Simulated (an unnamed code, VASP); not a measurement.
# Gd in VASP and in the unnamed code

```
Gd
1.0
     3.63600    0.00000    0.00000
    -1.81800    3.14887    0.00000
     0.00000    0.00000    5.78260
Gd
2
Direct
  0.33333 0.66667 0.25000
  0.66667 0.33333 0.75000
```

Alike in both runs: task single point; functional PBE; k mesh 9 × 9 × 6; occupations gaussian, width 0.1 eV; collinear spin.

|  | VASP | unnamed code |
| --- | --- | --- |
| version | VASP 6.6.1 | unnamed code |
| potentials or method | VASP PAW PBE potentials, release 64 (Gd) | scalar-relativistic, plane waves, PAW |
| plane-wave cutoff (eV) | 600 | 420 |
| valence electrons in the cell | 36 | 36 |

```csv
,VASP,unnamed code,unnamed code less VASP
gap on the k mesh at the Fermi level (eV),none,none,-
pressure (GPa),0.6,0.5,-0.06
"traceless stress, the component that is largest in VASP (GPa)",0.24,0.26,+0.012
net moment per atom (μB),7.67,7.67,-0.002
size of the moment on the site where the two differ most (μB),7.01,7.38,+0.364
```

Site moments also hang on the region over which each program counts them. A gap of «none» marks a metal or a gap that the smearing closes. The unnamed code's warnings: given moment on shells.

Spin-orbit coupling is off throughout.

Cost of the runs:

|  | VASP | unnamed code |
| --- | --- | --- |
| wall time | not given | 18 s |
| run on | 1 core | 1 thread |
| processor | Intel Xeon 8259CL | Arm Neoverse V2 |
| launch command | `mpirun -np 1 vasp_std > vasp.out` | `dft run input.yaml --threads 1 --pin off --max-ram 3072MiB --backend cpu --events-out ev --progress --plain --runs-dir out` |

Each run was timed once on a shared host, so it is rough. A run may also have computed things that aren't shown. The unnamed code was a development build. These times show the scale of the cost.
